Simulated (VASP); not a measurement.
# C in VASP: notebook

The runs below take C through single point, relaxation of the atoms, with PBE+D3(BJ).

Everything below comes from runs of VASP 6.6.1. Logs are shortened: lines on timing, memory, paths and dates and some standing lists are left out, and cuts for length are marked.

## Step 1: The cell of the first run

The cell holds a slab with vacuum, 2 atoms: a = 2.466 Å, b = 2.466 Å, c = 20.000 Å, α = 90.00°, β = 90.00°, γ = 120.00°.

## Step 2: Single point, PBE+D3(BJ)

Contents of INCAR:

```
ALGO = Normal
DIPOL = 0.5 0.5 0.500
EDIFF = 1E-6
ENCUT = 520
GGA = PE
GGA_COMPAT = False
IDIPOL = 3
ISIF = 2
ISMEAR = 0
IVDW = 12
LASPH = True
LCHARG = True
LDIPOL = True
LELF = True
LREAL = False
LVACPOTAV = True
LVHAR = True
LWAVE = False
NBANDS = 11
NELM = 120
NELMDL = -8
PREC = Accurate
SIGMA = 0.05
```

Contents of KPOINTS:

```
k-points
0
Gamma
  12 12 1
```

Contents of POSCAR:

```
C
1.0
    2.4658514366      0.0000000029      0.0000000000
   -1.2329257208      2.1354899846      0.0000000000
    0.0000000000      0.0000000000     20.0000023733
C
2
Direct
    0.0000000000      0.0000000000      0.5000000000
    0.6666666667      0.3333333333      0.5000000000
```

Potentials or basis: VASP PAW PBE potentials, release 64 (C).

Launch:

```sh
> cat potpaw_PBE.64/C/POTCAR > POTCAR
> mpirun -np 1 vasp_std > vasp.out
```

OUTCAR:

```text
EDIFF = 1E-6
   ENCUT = 520
   GGA = PE
   ISIF = 2
   ISMEAR = 0
   IVDW = 12
   LASPH = True
   LREAL = False
   NELM = 120
   NELMDL = -8
   PREC = Accurate
 IVDW          = 12

 ion  position               nearest neighbor table
   1  0.000  0.000  0.500-   2 1.42   2 1.42   2 1.42
   2  0.667  0.333  0.500-   1 1.42   1 1.42   1 1.42

  LATTYP: Found a hexagonal cell.
 ALAT       =     2.4658514366
 C/A-ratio  =     8.1107896755

  Lattice vectors:

 A1 = (   2.4658514366,   0.0000000029,   0.0000000000)
 A2 = (  -1.2329257208,   2.1354899846,   0.0000000000)
 A3 = (   0.0000000000,   0.0000000000,  20.0000023733)

Analysis of symmetry for initial positions (statically):
=====================================================================
 Subroutine PRICEL returns:
 Original cell was already a primitive cell.

 Routine SETGRP: Setting up the symmetry group for a
 hexagonal supercell.

 Subroutine GETGRP returns: Found 24 space group operations
 (whereof 12 operations were pure point group operations)
 out of a pool of 24 trial point group operations.

The static configuration has the point symmetry D_3h.
 The point group associated with its full space group is D_6h.

Analysis of symmetry for dynamics (positions and initial velocities):
=====================================================================
 Subroutine PRICEL returns:
 Original cell was already a primitive cell.

 Routine SETGRP: Setting up the symmetry group for a
 hexagonal supercell.

 Subroutine GETGRP returns: Found 24 space group operations
 (whereof 12 operations were pure point group operations)
 out of a pool of 24 trial point group operations.

The dynamic configuration has the point symmetry D_3h.
 The point group associated with its full space group is D_6h.

 Subroutine INISYM returns: Found 24 space group operations
 (whereof 12 operations are pure point group operations),
 and found     1 'primitive' translations

----------------------------------------------------------------------------------------

                                     Primitive cell

  volume of cell :     105.3160

  direct lattice vectors                    reciprocal lattice vectors
     2.465851437  0.000000003  0.000000000     0.405539435  0.234138303  0.000000000
    -1.232925721  2.135489985  0.000000000    -0.000000001  0.468276605  0.000000000
     0.000000000  0.000000000 20.000002373     0.000000000  0.000000000  0.049999994

  length of vectors
     2.465851437  2.465851437 20.000002373     0.468276605  0.468276605  0.049999994

  position of ions in fractional coordinates (direct lattice)
     0.000000000  0.000000000  0.500000000
     0.666666667  0.333333333  0.500000000

  ion indices of the primitive-cell ions
   primitive index   ion index
                 1           1
                 2           2

----------------------------------------------------------------------------------------

 KPOINTS: k-points

Automatic generation of k-mesh.
 Grid dimensions read from file:
 generate k-points for:   12   12    1

 Generating k-lattice:

  Cartesian coordinates                     Fractional coordinates (reciprocal lattice)
     0.033794953  0.019511525  0.000000000     0.083333333  0.000000000  0.000000000
    -0.000000000  0.039023050  0.000000000    -0.000000000  0.083333333  0.000000000
     0.000000000  0.000000000  0.049999994     0.000000000  0.000000000  1.000000000

  Length of vectors
     0.039023050  0.039023050  0.049999994

  Shift w.r.t. Gamma in fractional coordinates (k-lattice)
     0.000000000  0.000000000  0.000000000

 Subroutine IBZKPT returns following result:
 ===========================================

 Found     19 irreducible k-points:

 Following reciprocal coordinates:
            Coordinates               Weight
  0.000000  0.000000  0.000000      1.000000
  0.083333  0.000000  0.000000      6.000000
  0.166667  0.000000  0.000000      6.000000
  0.250000  0.000000  0.000000      6.000000
  0.333333  0.000000  0.000000      6.000000
  0.416667  0.000000  0.000000      6.000000
[... 11 lines left out ...]
  0.333333  0.250000  0.000000     12.000000
  0.333333  0.333333  0.000000      2.000000
   k-points           NKPTS =     19   k-points in BZ     NKDIM =     19   number of bands    NBANDS=     11
   number of dos      NEDOS =    301   number of ions     NIONS =      2
   total plane-waves  NPLWV =  48600
   dimension x,y,z NGX =    18 NGY =   18 NGZ =  150
   dimension x,y,z NGXF=    36 NGYF=   36 NGZF=  300
   ions per type =               2
   NGX,Y,Z   is equivalent  to a cutoff of  12.14, 12.14, 12.47 a.u.
   NGXF,Y,Z  is equivalent  to a cutoff of  24.27, 24.27, 24.94 a.u.
 SYSTEM =  unknown system
   PREC   = accura    normal or accurate (medium, high low for compatibility)
   ISTART =      0    job   : 0-new  1-cont  2-samecut
   ICHARG =      2    charge: 1-file 2-atom 10-const
   ISPIN  =      1    spin polarized calculation?
   LNONCOLLINEAR =      F non collinear calculations
   LSORBIT =      F    spin-orbit coupling
   LASPH  =      T    aspherical Exc in radial PAW
   ENCUT  =  520.0 eV  38.22 Ry    6.18 a.u.   4.58  4.58 37.19*2*pi/ulx,y,z
   NELM   =    120;   NELMIN=  2; NELMDL= -8     # of ELM steps
   EDIFF  = 0.1E-05   stopping-criterion for ELM
   LREAL  =      F    real-space projection
[... 7 lines left out ...]
   TEBEG  =    0.0;   TEEND  =   0.0 temperature during run
   PSTRESS=    0.0 pullay stress
   NELECT =       8.0000    total number of electrons
   NUPDOWN=      -1.0000    fix difference up-down
   EMIN   =  10.00;   EMAX   =-10.00  energy-range for DOS
   EFERMI =   0.00;   METHOD = LEGACY
   ISMEAR =     0;   SIGMA  =   0.05  broadening in eV -4-tet -1-fermi 0-gaus
   EFERMI_NEDOS =   21; number of points for ismear=-14 and -15
   IALGO  =     38    algorithm
   IMIX   =      4    mixing-type and parameters
     AMIX     =   0.40;   BMIX     =  1.00
     AMIX_MAG =   1.60;   BMIX_MAG =  1.00
  volume/ion in A,a.u.               =      52.66       355.35
  Fermi-wavevector in a.u.,A,eV,Ry     =   0.693330  1.310204  6.540409  0.480706
  Thomas-Fermi vector in A             =   1.775513
   LORBIT       =      0    0 simple, 1 ext, 2 COOP (PROOUT), +10 PAW based schemes
   GGA     = PE    functional components
   LHFCALC =     F    Hartree Fock is set to
   AEXX    =    0.0000 exact exchange contribution
   IVDW    =    12    specifies the selected vdW correction
   LEPSILON=     F    determine dielectric tensor
   LRPA    =     F    only Hartree local field effects (RPA)
 non-spin polarized calculation
 Gauss-broadening in eV      SIGMA  =   0.05
  energy-cutoff  :      520.00
  volume of cell :      105.32
 maximum number of plane-waves:      2870
   NGX =  9   NGY =  9   NGZ = 75

 number of electron       7.9999997 magnetization

 dipolmoment           0.000000      0.000000     -0.000000 electrons x Angstroem

 Free energy of the ion-electron system (eV)
  ---------------------------------------------------
  ext. energy  EPLUGINS =         0.00000000
  ---------------------------------------------------
  free energy    TOTEN  =       -18.44520160 eV

  energy without entropy =      -18.44441800  energy(sigma->0) =      -18.44480980

 E-fermi :  -2.7421     XC(G=0):  -2.1650

 val. band max:       -2.7420633142   @ k =   0.3333   0.3333   0.0000
 cond. band min:      -2.7420633115   @ k =   0.3333   0.3333   0.0000
 fundamental gap:      0.0000000027
 Fermi energy:        -2.7420633130

 k-point     1 :       0.0000    0.0000    0.0000
  band No.  band energies     occupation
      1     -22.2659      2.00000
      2     -10.3604      2.00000
      3      -5.7881      2.00000
      4      -5.7881      2.00000
      5       0.5188      0.00000
      6       1.3156      0.00000
      7       1.6681      0.00000
      8       2.5907      0.00000
      9       3.0317      0.00000
     10       5.3286      0.00000
     11       5.5644      0.00000

 k-point     2 :       0.0833    0.0000    0.0000
  band No.  band energies     occupation
      1     -22.1019      2.00000
      2     -10.1646      2.00000
      3      -6.4391      2.00000
      4      -6.1265      2.00000
      5       0.7415      0.00000
      6       1.5412      0.00000
      7       1.8965      0.00000
      8       2.8169      0.00000
      9       3.2573      0.00000
     10       4.9652      0.00000
     11       5.5124      0.00000

 k-point     3 :       0.1667    0.0000    0.0000
  band No.  band energies     occupation
      1     -21.6115      2.00000
      2      -9.5824      2.00000
      3      -8.0773      2.00000
      4      -6.9186      2.00000
      5       1.4095      0.00000
      6       2.2166      0.00000
      7       2.5815      0.00000
      8       3.4944      0.00000
      9       3.9339      0.00000
     10       5.5622      0.00000
     11       5.6065      0.00000

 k-point     4 :       0.2500    0.0000    0.0000
  band No.  band energies     occupation
      1     -20.8005      2.00000
      2     -10.1760      2.00000
      3      -8.6330      2.00000
      4      -7.7978      2.00000
      5       2.5207      0.00000
      6       3.3262      0.00000
      7       3.7229      0.00000
      8       4.4509      0.00000
      9       4.6955      0.00000
     10       5.0338      0.00000
     11       5.3268      0.00000
[... 169 lines left out ...]
 k-point    17 :       0.2500    0.2500    0.0000
  band No.  band energies     occupation
      1     -17.9822      2.00000
      2     -13.2771      2.00000
      3     -11.7018      2.00000
      4      -5.4804      2.00000
      5       0.0733      0.00000
      6       6.4823      0.00000
      7       7.1548      0.00000
      8       7.8306      0.00000
      9       8.4827      0.00000
     10       9.0855      0.00000
     11       9.5110      0.00000

 k-point    18 :       0.3333    0.2500    0.0000
  band No.  band energies     occupation
      1     -16.5602      2.00000
      2     -14.6979      2.00000
      3     -12.4092      2.00000
      4      -4.0964      2.00000
      5      -1.4454      0.00000
      6       8.1288      0.00000
      7       8.5715      0.00000
      8       9.4467      0.00000
      9      10.0923      0.00000
     10      10.1036      0.00000
     11      10.5360      0.00000

 k-point    19 :       0.3333    0.3333    0.0000
  band No.  band energies     occupation
      1     -15.3431      2.00000
      2     -15.3431      2.00000
      3     -13.3027      2.00000
      4      -2.7421      1.00000
      5      -2.7421      1.00000
      6       7.8679      0.00000
      7      10.1355      0.00000
      8      10.1355      0.00000
      9      10.7439      0.00000
     10      12.1308      0.00000
     11      12.1395      0.00000

------------------------ aborting loop because EDIFF is reached ----------------------------------------

 Edisp (eV)   -0.17723

 E8    (eV) :    -0.0555

  FORCE on cell =-STRESS in cart. coord.  units (eV):
  Direction    XX          YY          ZZ          XY          YZ          ZX
  --------------------------------------------------------------------------------------
  -------------------------------------------------------------------------------------
  Total       0.07702     0.07702    -0.01130     0.00000     0.00000    -0.00000
  in kB       1.17168     1.17168    -0.17183     0.00000     0.00000    -0.00000
  external pressure =        0.72 kB  Pullay stress =        0.00 kB

 VOLUME and BASIS-vectors are now :
 -----------------------------------------------------------------------------
  energy-cutoff  :      520.00
  volume of cell :      105.32
      direct lattice vectors                 reciprocal lattice vectors
     2.465851437  0.000000003  0.000000000     0.405539435  0.234138303  0.000000000
    -1.232925721  2.135489985  0.000000000    -0.000000001  0.468276605  0.000000000
     0.000000000  0.000000000 20.000002373     0.000000000  0.000000000  0.049999994

 POSITION                                       TOTAL-FORCE (eV/Angst)
 -----------------------------------------------------------------------------------
      0.00000      0.00000     10.00000        -0.000000      0.000000      0.000000
      1.23293      0.71183     10.00000         0.000000      0.000000      0.000000
 -----------------------------------------------------------------------------------
    total drift:                               -0.000000      0.000000      0.000000

  FREE ENERGIE OF THE ION-ELECTRON SYSTEM (eV)
  ---------------------------------------------------
  free  energy   TOTEN  =       -18.6224271918 eV

  energy  without entropy=      -18.6216435951  energy(sigma->0) =      -18.62203539

 vacuum level on the upper side and lower side of the slab         1.502         1.502
```

It used 47 s of CPU time on 1 thread of Intel Xeon 8481C, on a shared host.

What came out:

```
Free energy                : -18.6224 eV
Band gap on the k mesh     : zero (filled and empty bands touch)
Dispersion energy per atom : -0.089 eV
```

Levels at points of the mesh, in eV from the Fermi level:
```
           k point  band 1  band 2  band 3  band 4  band 5  band 6  band 7  band 8
(0.00, 0.00, 0.00)  -19.52   -7.62   -3.05   -3.05    3.26    4.06    4.41    5.33
(0.50, 0.00, 0.00)  -14.28  -13.24   -6.42   -2.36    1.68    7.37   11.11   11.27
```

## Step 3: Single point, PBE+D3(BJ)

Contents of INCAR:

```
PREC = Accurate ; ENCUT = 520
EDIFF = 1E-6 ; ISMEAR = 0
SIGMA = 0.05 ; LREAL = False
LASPH = True ; NELM = 120
ALGO = Normal ; ISIF = 2
LWAVE = False ; LCHARG = True
LDIPOL = True ; IDIPOL = 3
DIPOL = 0.5 0.5 0.500 ; GGA = PE
IVDW = 12 ; LELF = True
LVHAR = True ; LVACPOTAV = True
NBANDS = 11 ; GGA_COMPAT = False
NELMDL = -8
```

Contents of KPOINTS:

```
Automatic mesh
0
Gamma
  48 48 1
```

POSCAR is that of step 2.

Potentials or basis: VASP PAW PBE potentials, release 64 (C).

Launch:

```sh
> cat potpaw_PBE.64/C/POTCAR > POTCAR
> mpirun -np 1 vasp_std > vasp.out
```

It took 6 min on 1 thread of Intel Xeon 8481C, shared host; peak memory 0.35 GiB.

Results (log left out):

* Free energy: -18.6290 eV
* Band gap on the k mesh: zero (filled and empty bands touch)
* Dispersion energy per atom: -0.089 eV

Levels at points of the mesh, in eV from the Fermi level:
| k point | band 2 | band 3 | band 4 | band 5 | band 6 | band 7 |
| --- | --- | --- | --- | --- | --- | --- |
| (0.00, 0.00, 0.00) | -7.62 | -3.05 | -3.05 | 3.26 | 4.06 | 4.41 |
| (0.50, 0.00, 0.00) | -13.24 | -6.42 | -2.36 | 1.68 | 7.37 | 11.11 |

## Step 4: Relaxation of the atoms, PBE+D3(BJ)

Contents of INCAR:

```
SYSTEM = C
PREC = Accurate
ENCUT = 520
EDIFF = 1E-7
ISMEAR = 0
SIGMA = 0.05
LREAL = .False.
LASPH = .True.
NELM = 120
ALGO = Normal
ISIF = 2
LWAVE = .False.
LCHARG = .False.
LDIPOL = .True.
IDIPOL = 3
DIPOL = 0.5 0.5 0.500
GGA = PE
IVDW = 12
IBRION = 2
NSW = 60
EDIFFG = -0.04
GGA_COMPAT = .False.
NELMIN = 4
NELMDL = -8
```

Contents of KPOINTS:

```
Automatic mesh
0
Gamma
  12 12 1
  0 0 0
```

Contents of POSCAR:

```
C
1.0
    2.4658514366      0.0000000029      0.0000000000
   -1.2329257208      2.1354899846      0.0000000000
    0.0000000000      0.0000000000     20.0000023733
C
2
Direct
    0.0000000000      0.0000000000      0.5000000593
    0.6666666667      0.3333333333      0.4999999407
```

Potentials or basis: VASP PAW PBE potentials, release 64 (C).

Launch:

```sh
> cat potpaw_PBE.64/C/POTCAR > POTCAR
> mpirun -np 1 vasp_std > vasp.out
```

OUTCAR:

```text
SYSTEM = C
   PREC = Accurate
   ENCUT = 520
   EDIFF = 1E-7
   ISMEAR = 0
   LREAL = .False.
   LASPH = .True.
   NELM = 120
   ISIF = 2
   GGA = PE
   IVDW = 12
   IBRION = 2
   NSW = 60
   EDIFFG = -0.04
   NELMIN = 4
   NELMDL = -8
 IVDW          = 12

 ion  position               nearest neighbor table
   1  0.000  0.000  0.500-   2 1.42   2 1.42   2 1.42
   2  0.667  0.333  0.500-   1 1.42   1 1.42   1 1.42

  LATTYP: Found a hexagonal cell.
 ALAT       =     2.4658514366
 C/A-ratio  =     8.1107896755

  Lattice vectors:

 A1 = (   2.4658514366,   0.0000000029,   0.0000000000)
 A2 = (  -1.2329257208,   2.1354899846,   0.0000000000)
 A3 = (   0.0000000000,   0.0000000000,  20.0000023733)

Analysis of symmetry for initial positions (statically):
=====================================================================
 Subroutine PRICEL returns:
 Original cell was already a primitive cell.

 Routine SETGRP: Setting up the symmetry group for a
 hexagonal supercell.

[... 173 lines left out ...]
  band No.  band energies     occupation
      1     -22.2659      2.00000
      2     -10.3604      2.00000
      3      -5.7881      2.00000
      4      -5.7881      2.00000
      5       0.5195      0.00000
      6       1.3187      0.00000
      7       1.6805      0.00000
      8       2.5934      0.00000
[... 188 lines left out ...]
 k-point    19 :       0.3333    0.3333    0.0000
  band No.  band energies     occupation
      1     -15.3431      2.00000
      2     -15.3431      2.00000
      3     -13.3027      2.00000
      4      -2.7421      1.00000
      5      -2.7421      1.00000
      6       7.8679      0.00000
      7      10.1355      0.00000
      8      10.1355      0.00000

------------------------ aborting loop because EDIFF is reached ----------------------------------------

 vacuum level on the upper side and lower side of the slab       (xc-potential included)        -0.070        -0.070

 Edisp (eV)   -0.17723

 E8    (eV) :    -0.0555

  FORCE on cell =-STRESS in cart. coord.  units (eV):
  Direction    XX          YY          ZZ          XY          YZ          ZX
  --------------------------------------------------------------------------------------
  -------------------------------------------------------------------------------------
  Total       0.07701     0.07701    -0.01129     0.00000     0.00000     0.00000
  in kB       1.17157     1.17157    -0.17180     0.00000     0.00000     0.00000
  external pressure =        0.72 kB  Pullay stress =        0.00 kB

 VOLUME and BASIS-vectors are now :
 -----------------------------------------------------------------------------
  energy-cutoff  :      520.00
  volume of cell :      105.32
      direct lattice vectors                 reciprocal lattice vectors
     2.465851437  0.000000003  0.000000000     0.405539435  0.234138303  0.000000000
    -1.232925721  2.135489985  0.000000000    -0.000000001  0.468276605  0.000000000
     0.000000000  0.000000000 20.000002373     0.000000000  0.000000000  0.049999994

 POSITION                                       TOTAL-FORCE (eV/Angst)
 -----------------------------------------------------------------------------------
      0.00000      0.00000     10.00000         0.000000     -0.000000      0.000000
      1.23293      0.71183     10.00000        -0.000000      0.000000      0.000000
 -----------------------------------------------------------------------------------
    total drift:                               -0.000000      0.000000      0.000000

  FREE ENERGIE OF THE ION-ELECTRON SYSTEM (eV)
  ---------------------------------------------------
  free  energy   TOTEN  =       -18.6224272317 eV

  energy  without entropy=      -18.6216436350  energy(sigma->0) =      -18.62203543

 reached required accuracy - stopping structural energy minimisation

 vacuum level on the upper side and lower side of the slab         1.463         1.463
```

CONTCAR:

```text
C
   1.00000000000000
     2.4658514365999999    0.0000000029000000    0.0000000000000000
    -1.2329257208000000    2.1354899845999999    0.0000000000000000
     0.0000000000000000    0.0000000000000000   20.0000023732999992
  C
     2
Direct
     0.0000000000000000    0.0000000000000000    0.5000000592999996
     0.6666666667000030    0.3333333332999970    0.4999999407000004

  0.00000000E+00  0.00000000E+00  0.00000000E+00
  0.00000000E+00  0.00000000E+00  0.00000000E+00
```

Run time: 28 s. Hardware: 1 thread of Intel Xeon 8481C, shared host; peak memory 0.2 GiB.

What came out:

```
Free energy                : -18.6224 eV
Band gap on the k mesh     : zero (filled and empty bands touch)
Dispersion energy per atom : -0.089 eV
```

Final structure:
```yaml
crystal:
  lattice:
    - [2.46585, 0.00000, 0.00000]
    - [-1.23293, 2.13549, 0.00000]
    - [0.00000, 0.00000, 20.00000]
  atoms:
    - { symbol: C, position: [0.00000, 0.00000, 0.50000] }
    - { symbol: C, position: [0.66667, 0.33333, 0.50000] }
```

## Step 5: Summary

| task | cell | k mesh | gap on the mesh (eV) |
| --- | --- | --- | --- |
| single point | as given | 12 × 12 × 1 | none |
| single point | as given | 48 × 48 × 1 | none |
| relaxation of the atoms | atoms relaxed | 12 × 12 × 1 | none |

Alike in all rows: level PBE+D3(BJ); potentials or basis VASP PAW PBE potentials, release 64 (C); no spin polarisation; cutoff (eV) 520; smearing gaussian 0.05 eV.

Total energies depend on the potentials used, so only differences within one code and one set of settings carry meaning.
